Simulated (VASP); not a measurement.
# Hf4Si3O16 (a cell with a defect) in VASP: notebook

Hf4Si3O16 (a cell with a defect) is run at these levels: PBE; tasks: single point.

All numbers are computed with VASP 6.6.1; they aren't measurements. Logs are shortened: lines on timing, memory, paths and dates and some standing lists are left out, and cuts for length are marked.

## 1. The cell of the first run

The cell holds a defect, 23 atoms: a = 6.647 Å, b = 6.647 Å, c = 6.015 Å, α = 90.00°, β = 90.00°, γ = 90.00°.

## 2. Single point, PBE

Input file INCAR:

```
ALGO = Normal
EDIFF = 1E-6
ENCUT = 520
GGA = PE
GGA_COMPAT = False
ISIF = 2
ISMEAR = -1
LASPH = True
LCHARG = False
LREAL = False
LWAVE = False
NBANDS = 91
NELECT = 152.0
NELM = 120
PREC = Accurate
SIGMA = 0.01
```

Input file KPOINTS:

```
k-points
0
Gamma
  1 1 1
```

Input file POSCAR:

```
Hf4Si3O16
1.0
    6.6465279200      0.0000000000      0.0000000000
    0.0000000000      6.6465279200      0.0000000000
    0.0000000000      0.0000000000      6.0147349600
Hf Si O
4 3 16
Direct
   -0.0217911110      0.0003048226      0.0410044101
    0.4876763587      0.5007596082      0.4508152758
    0.0536172502      0.5002871101      0.1829449332
    0.4869648500      0.0006437601      0.7535292491
   -0.4429895448      0.5005887887      0.9356825280
    0.4906677796      0.0006439216      0.2647796443
   -0.0175496641      0.0006713564      0.5191180404
   -0.0463887279      0.8122467003      0.3526570457
    0.4667801364      0.2762049624      0.8626034842
    0.1997309572      0.5005316092      0.4989947742
    0.6644140265      0.0005006222      0.0810716590
    0.2804075768      0.0003892928      0.1458545013
    0.6969533543      0.5004465550      0.6933380626
   -0.0465258257      0.1890546523      0.3526862418
    0.4667386351      0.7248776393      0.8621436563
    0.3564252570      0.5007486662      0.1321505362
    0.8092733128      0.0006164907      0.7106416740
    0.0394213824      0.7186774659      0.9552703770
    0.5218675427      0.1864186946      0.4333106103
    0.0395623816      0.2820790350      0.9554930783
    0.5220575656      0.8149142143      0.4333494560
    0.1960826510      0.0006609578      0.6438217720
    0.7137916684      0.5006730400      0.1535987128
```

Potentials or basis: VASP PAW PBE potentials, release 64 (Hf_pv, Si, O).

Run with:

```sh
$ cat potpaw_PBE.64/Hf_pv/POTCAR potpaw_PBE.64/Si/POTCAR potpaw_PBE.64/O/POTCAR > POTCAR
$ mpirun -np 1 vasp_gam > vasp.out
```

OUTCAR:

```text
EDIFF = 1E-6
   ENCUT = 520
   GGA = PE
   ISIF = 2
   ISMEAR = -1
   LASPH = True
   LREAL = False
   NELECT = 152.0
   NELM = 120
   PREC = Accurate

 ion  position               nearest neighbor table
   1  0.978  0.000  0.041-  18 1.98  20 1.98  11 2.10  12 2.11   8 2.26  14 2.26  17 2.28  22 2.79
                             7 2.88   7 3.14   3 3.47   3 3.47   6 3.51   4 3.69   4 3.80
   2  0.488  0.501  0.451-  10 1.94  13 2.02  21 2.10  19 2.10  16 2.11  23 2.34  15 2.89   9 2.90
                             5 2.95   5 3.13   3 3.30   6 3.51   6 3.51   4 3.79   4 3.79
   3  0.054  0.500  0.183-  20 2.00  18 2.00  16 2.04  10 2.13  23 2.27  14 2.40   8 2.40   2 3.30
                             1 3.47   1 3.47
   4  0.487  0.001  0.754-   9 1.95  15 1.95  22 2.04  17 2.16  11 2.30  21 2.30  19 2.30  12 2.73
                             6 2.94   6 3.08   1 3.69   2 3.79   2 3.79   1 3.80
   5  0.557  0.501  0.936-   9 1.67  15 1.67  23 1.67  13 1.73  16 1.78   2 2.95   2 3.13
   6  0.491  0.001  0.265-  12 1.57  11 1.60  19 1.61  21 1.61   4 2.94   4 3.08   2 3.51   2 3.51
                             1 3.51
   7  0.982  0.001  0.519-  22 1.61  14 1.61   8 1.61  17 1.63   1 2.88   1 3.14
   8  0.954  0.812  0.353-   7 1.61   1 2.26   3 2.40
   9  0.467  0.276  0.863-   5 1.67   4 1.95   2 2.90
  10  0.200  0.501  0.499-   2 1.94   3 2.13
  11  0.664  0.001  0.081-   6 1.60   1 2.10   4 2.30
  12  0.280  0.000  0.146-   6 1.57   1 2.11   4 2.73
  13  0.697  0.500  0.693-   5 1.73   2 2.02
  14  0.953  0.189  0.353-   7 1.61   1 2.26   3 2.40
  15  0.467  0.725  0.862-   5 1.67   4 1.95   2 2.89
  16  0.356  0.501  0.132-   5 1.78   3 2.04   2 2.11
  17  0.809  0.001  0.711-   7 1.63   4 2.16   1 2.28
  18  0.039  0.719  0.955-   1 1.98   3 2.00
  19  0.522  0.186  0.433-   6 1.61   2 2.10   4 2.30
  20  0.040  0.282  0.955-   1 1.98   3 2.00
  21  0.522  0.815  0.433-   6 1.61   2 2.10   4 2.30
  22  0.196  0.001  0.644-   7 1.61   4 2.04   1 2.79
  23  0.714  0.501  0.154-   5 1.67   3 2.27   2 2.34

  LATTYP: Found a simple tetragonal cell.
 ALAT       =     6.6465279200
 C/A-ratio  =     0.9049439094

  Lattice vectors:

 A1 = (   6.6465279200,   0.0000000000,   0.0000000000)
 A2 = (   0.0000000000,   6.6465279200,   0.0000000000)
 A3 = (   0.0000000000,   0.0000000000,   6.0147349600)

Analysis of symmetry for initial positions (statically):
=====================================================================
 Subroutine PRICEL returns:
 Original cell was already a primitive cell.

 Routine SETGRP: Setting up the symmetry group for a
 simple tetragonal supercell.

 Subroutine GETGRP returns: Found  1 space group operations
 (whereof  1 operations were pure point group operations)
 out of a pool of 16 trial point group operations.

The static configuration has the point symmetry C_1 .

Analysis of symmetry for dynamics (positions and initial velocities):
=====================================================================
 Subroutine PRICEL returns:
 Original cell was already a primitive cell.

 Routine SETGRP: Setting up the symmetry group for a
 simple tetragonal supercell.

 Subroutine GETGRP returns: Found  1 space group operations
 (whereof  1 operations were pure point group operations)
 out of a pool of 16 trial point group operations.

The dynamic configuration has the point symmetry C_1 .

 Subroutine INISYM returns: Found  1 space group operations
 (whereof  1 operations are pure point group operations),
 and found     1 'primitive' translations

----------------------------------------------------------------------------------------

                                     Primitive cell

  volume of cell :     265.7089

  direct lattice vectors                    reciprocal lattice vectors
     6.646527920  0.000000000  0.000000000     0.150454495  0.000000000  0.000000000
     0.000000000  6.646527920  0.000000000     0.000000000  0.150454495  0.000000000
     0.000000000  0.000000000  6.014734960     0.000000000  0.000000000  0.166258365

  length of vectors
     6.646527920  6.646527920  6.014734960     0.150454495  0.150454495  0.166258365

  position of ions in fractional coordinates (direct lattice)
     0.978208889  0.000304823  0.041004410
     0.487676359  0.500759608  0.450815276
     0.053617250  0.500287110  0.182944933
     0.486964850  0.000643760  0.753529249
     0.557010455  0.500588789  0.935682528
     0.490667780  0.000643922  0.264779644
[... 15 lines left out ...]
     0.196082651  0.000660958  0.643821772
     0.713791668  0.500673040  0.153598713

  ion indices of the primitive-cell ions
   primitive index   ion index
                 1           1
                 2           2
                 3           3
                 4           4
                 5           5
                 6           6
[... 15 lines left out ...]
                22          22
                23          23

----------------------------------------------------------------------------------------

 KPOINTS: k-points

Automatic generation of k-mesh.
 Grid dimensions read from file:
 generate k-points for:    1    1    1

 Generating k-lattice:

  Cartesian coordinates                     Fractional coordinates (reciprocal lattice)
     0.150454495  0.000000000  0.000000000     1.000000000  0.000000000  0.000000000
     0.000000000  0.150454495  0.000000000     0.000000000  1.000000000  0.000000000
     0.000000000  0.000000000  0.166258365     0.000000000  0.000000000  1.000000000

  Length of vectors
     0.150454495  0.150454495  0.166258365

  Shift w.r.t. Gamma in fractional coordinates (k-lattice)
     0.000000000  0.000000000  0.000000000

 Subroutine IBZKPT returns following result:
 ===========================================

 Found      1 irreducible k-points:

 Following reciprocal coordinates:
            Coordinates               Weight
  0.000000  0.000000  0.000000      1.000000
   k-points           NKPTS =      1   k-points in BZ     NKDIM =      1   number of bands    NBANDS=     91
   number of dos      NEDOS =    301   number of ions     NIONS =     23
   total plane-waves  NPLWV = 120000
   dimension x,y,z NGX =    50 NGY =   50 NGZ =   48
   dimension x,y,z NGXF=   100 NGYF=  100 NGZF=   96
   ions per type =               4   3  16
   NGX,Y,Z   is equivalent  to a cutoff of  12.51, 12.51, 13.27 a.u.
   NGXF,Y,Z  is equivalent  to a cutoff of  25.01, 25.01, 26.53 a.u.
 SYSTEM =  unknown system
   PREC   = accura    normal or accurate (medium, high low for compatibility)
   ISTART =      0    job   : 0-new  1-cont  2-samecut
   ICHARG =      2    charge: 1-file 2-atom 10-const
   ISPIN  =      1    spin polarized calculation?
   LNONCOLLINEAR =      F non collinear calculations
   LSORBIT =      F    spin-orbit coupling
   LASPH  =      T    aspherical Exc in radial PAW
   ENCUT  =  520.0 eV  38.22 Ry    6.18 a.u.  12.36 12.36 11.18*2*pi/ulx,y,z
   NELM   =    120;   NELMIN=  2; NELMDL= -5     # of ELM steps
   EDIFF  = 0.1E-05   stopping-criterion for ELM
   LREAL  =      F    real-space projection
   EDIFFG = 0.1E-04   stopping-criterion for IOM
   NSW    =      0    number of steps for IOM
   IBRION =     -1    ionic relax: 0-MD 1-quasi-New 2-CG
   NFREE  =      0    steps in history (QN), initial steepest desc. (CG)
   ISIF   =      2    stress and relaxation
   ISYM   =      2    0-nonsym 1-usesym 2-fastsym
   POTIM  = 0.5000    time-step for ionic-motion
   TEBEG  =    0.0;   TEEND  =   0.0 temperature during run
   PSTRESS=    0.0 pullay stress
   NELECT =     152.0000    total number of electrons
   NUPDOWN=      -1.0000    fix difference up-down
   EMIN   =  10.00;   EMAX   =-10.00  energy-range for DOS
   EFERMI =   0.00;   METHOD = LEGACY
   ISMEAR =    -1;   SIGMA  =   0.01  broadening in eV -4-tet -1-fermi 0-gaus
   EFERMI_NEDOS =   21; number of points for ismear=-14 and -15
   IALGO  =     38    algorithm
   IMIX   =      4    mixing-type and parameters
     AMIX     =   0.40;   BMIX     =  1.00
     AMIX_MAG =   1.60;   BMIX_MAG =  1.00
  volume/ion in A,a.u.               =      11.55        77.96
  Fermi-wavevector in a.u.,A,eV,Ry     =   1.359004  2.568145 25.128478  1.846891
  Thomas-Fermi vector in A             =   2.485789
   LORBIT       =      0    0 simple, 1 ext, 2 COOP (PROOUT), +10 PAW based schemes
   GGA     = PE    functional components
   LHFCALC =     F    Hartree Fock is set to
   AEXX    =    0.0000 exact exchange contribution
   IVDW    =     0    specifies the selected vdW correction
   LEPSILON=     F    determine dielectric tensor
   LRPA    =     F    only Hartree local field effects (RPA)
 non-spin polarized calculation
  energy-cutoff  :      520.00
  volume of cell :      265.71
 maximum number of plane-waves:      3592
 NGX is ok and might be reduce to    50
   NGX = 25   NGY = 25   NGZ = 23

 number of electron     151.9999980 magnetization

 Free energy of the ion-electron system (eV)
  ---------------------------------------------------
  ext. energy  EPLUGINS =         0.00000000
  ---------------------------------------------------
  free energy    TOTEN  =      -182.47171890 eV

  energy without entropy =     -182.47171890  energy(sigma->0) =     -182.47171890

 E-fermi :   3.5282     XC(G=0): -10.8078

 val. band max:        3.2319029897   @ k =   0.0000   0.0000   0.0000
 cond. band min:       7.7684834542   @ k =   0.0000   0.0000   0.0000
 fundamental gap:      4.5365804645
 Fermi energy:         3.5282233964

 k-point     1 :       0.0000    0.0000    0.0000
  band No.  band energies     occupation
      1     -27.3608      2.00000
      2     -27.3239      2.00000
      3     -27.2901      2.00000
      4     -26.9133      2.00000
      5     -26.8771      2.00000
      6     -26.8562      2.00000
[... 80 lines left out ...]
     87       9.1779      0.00000
     88       9.4676      0.00000
 [bands above 88 left out]

------------------------ aborting loop because EDIFF is reached ----------------------------------------

  FORCE on cell =-STRESS in cart. coord.  units (eV):
  Direction    XX          YY          ZZ          XY          YZ          ZX
  --------------------------------------------------------------------------------------
  -------------------------------------------------------------------------------------
  Total       42.4609846     45.0271267     51.3767812      0.0007192     -0.0117730     -6.1956786
  in kB      256.0321370    271.5055148    309.7927946      0.0043368     -0.0709893    -37.3588330
  external PRESSURE =     279.1101488 kB  Pullay stress =       0.0000000 kB

 VOLUME and BASIS-vectors are now :
 -----------------------------------------------------------------------------
  energy-cutoff  :      520.00
  volume of cell :      265.71
      direct lattice vectors                 reciprocal lattice vectors
     6.646527920  0.000000000  0.000000000     0.150454495  0.000000000  0.000000000
     0.000000000  6.646527920  0.000000000     0.000000000  0.150454495  0.000000000
     0.000000000  0.000000000  6.014734960     0.000000000  0.000000000  0.166258365

 POSITION                                       TOTAL-FORCE (eV/Angst)
 -----------------------------------------------------------------------------------
      6.50169      0.00203      0.24663         0.030153     -0.002705      0.035850
      3.24135      3.32831      2.71153         0.001579     -0.003919     -0.056631
      0.35637      3.32517      1.10037         0.059580      0.007324     -0.062445
      3.23663      0.00428      4.53228        -0.016791     -0.004725      0.015983
      3.70219      3.32718      5.62788        -0.027810      0.003114      0.023120
      3.26124      0.00428      1.59258         0.004389     -0.002262      0.001359
[... 15 lines left out ...]
      1.30327      0.00439      3.87242         0.163623     -0.000245      0.070702
      4.74424      3.32774      0.92386         0.081225     -0.000629      0.090940
 -----------------------------------------------------------------------------------
    total drift:                               -0.000498      0.001030      0.000453

  FREE ENERGIE OF THE ION-ELECTRON SYSTEM (eV)
  ---------------------------------------------------
  free  energy   TOTEN  =      -182.4717188999 eV

  energy  without entropy=     -182.4717188999  energy(sigma->0) =     -182.47171890
```

It took 44 s on 1 thread of Intel Xeon 8481C, shared host; peak memory 0.32 GiB.

What came out:

```yaml
Free_energy: -182.4717 eV
Largest_force: 0.198 eV/Å
```

Forces on the atoms (eV/Å):
```
Hf   0.030 -0.003  0.036
Hf   0.002 -0.004 -0.057
Hf   0.060  0.007 -0.062
Hf  -0.017 -0.005  0.016
Si  -0.028  0.003  0.023
Si   0.004 -0.002  0.001
Si   0.015 -0.004  0.043
O    0.019 -0.060 -0.134
O    0.013 -0.178 -0.080
O    0.066  0.000 -0.126
O    0.134  0.001 -0.112
O   -0.181  0.002 -0.080
O   -0.084  0.000 -0.136
O    0.021  0.062 -0.135
O    0.014  0.177 -0.079
O   -0.104  0.000  0.150
O   -0.105  0.000  0.111
O   -0.029  0.039  0.143
O   -0.024  0.134  0.091
O   -0.026 -0.036  0.133
O   -0.024 -0.133  0.093
O    0.164  0.000  0.071
O    0.081 -0.001  0.091
```

Levels at points of the mesh, in eV from the Fermi level:
```tsv
k point	band 74	band 75	band 76	band 77	band 78	band 79
(0.00, 0.00, 0.00)	-0.58	-0.54	-0.30	4.24	4.34	4.36
```

Caveat: the k points lie up to 1.04 Å⁻¹ apart, too coarse for converged energies, forces and pressures; the cell carries a net charge on a neutralising background, which shifts energy and pressure; the cell is charged against a uniform background, so pressure and absolute levels hang on convention; spin-orbit coupling is left out, which moves the levels of the heavy elements.

(Continued in part 2 of 2.)
